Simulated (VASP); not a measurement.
Here is a VASP 6.6.1 calculation.

Contents of INCAR:

```
ALGO     = Normal         # electronic algorithm
EDIFF    = 1E-7           # SCF threshold, eV
EDIFFG   = -0.04          # ionic threshold
ENCUT    = 500            # plane-wave cutoff, eV
GGA      = PE             # functional
GGA_COMPAT= F            
IBRION   = 2              # ionic algorithm
ISIF     = 3              # what is computed and relaxed
ISMEAR   = 0              # smearing method
LASPH    = T              # aspherical terms in the spheres
LCHARG   = F              # write CHGCAR
LREAL    = F              # projectors in reciprocal space
LWAVE    = F              # write WAVECAR
NELM     = 120            # most SCF steps
NELMIN   = 4            
NSW      = 90             # ionic steps
PREC     = Accurate       # precision mode
SIGMA    = 0.1            # smearing width, eV
```

File KPOINTS:

```
k-points
0
Gamma
  4 4 4
```

POSCAR

```
CdCl
1.0
   -3.0617374516      3.0617374516      2.8363506182
    3.0617374516     -3.0617374516      2.8363506182
    3.0617374516      3.0617374516     -2.8363506182
Cd Cl
2 2
Direct
    0.2368406489      0.2368406489      0.0000000000
    0.9868406489      0.4868406489      0.5000000000
    0.5000000000      0.0000000000      0.5000000000
    0.7500000000      0.7500000000      0.0000000000
```

Potentials or basis: VASP PAW PBE potentials, release 64 (Cd, Cl).

Run with:

```bash
$ cat potpaw_PBE.64/Cd/POTCAR potpaw_PBE.64/Cl/POTCAR > POTCAR
$ mpirun -np 1 vasp_std > vasp.out
```

Problem. Estimate the relaxed volume.

Solution. 29.34 Å³/atom.

Problem. What does it give for the relaxed cell?

Solution. a = 5.398 Å, b = 5.398 Å, c = 5.398 Å, α = 104.02°, β = 104.02°, γ = 121.02°.

Final structure:
```
CELL_PARAMETERS angstrom
-3.32257 3.32257 2.65748
3.32257 -3.32257 2.65748
3.32257 3.32257 -2.65748
ATOMIC_POSITIONS crystal
Cd 0.24397 0.24397 0.00000
Cd 0.99397 0.49397 0.50000
Cl 0.49287 0.99287 0.50000
Cl 0.74287 0.74287 0.00000
```

Caveat: the k points lie up to 0.38 Å⁻¹ apart in the final cell, too coarse for converged energies and pressures of a metal.

The PBE cell relaxation behind this (4 atoms in its input) took 3 min of wall time on one MPI rank of Intel Xeon (Emerald Rapids). The host was shared with other jobs, which can slow a run.
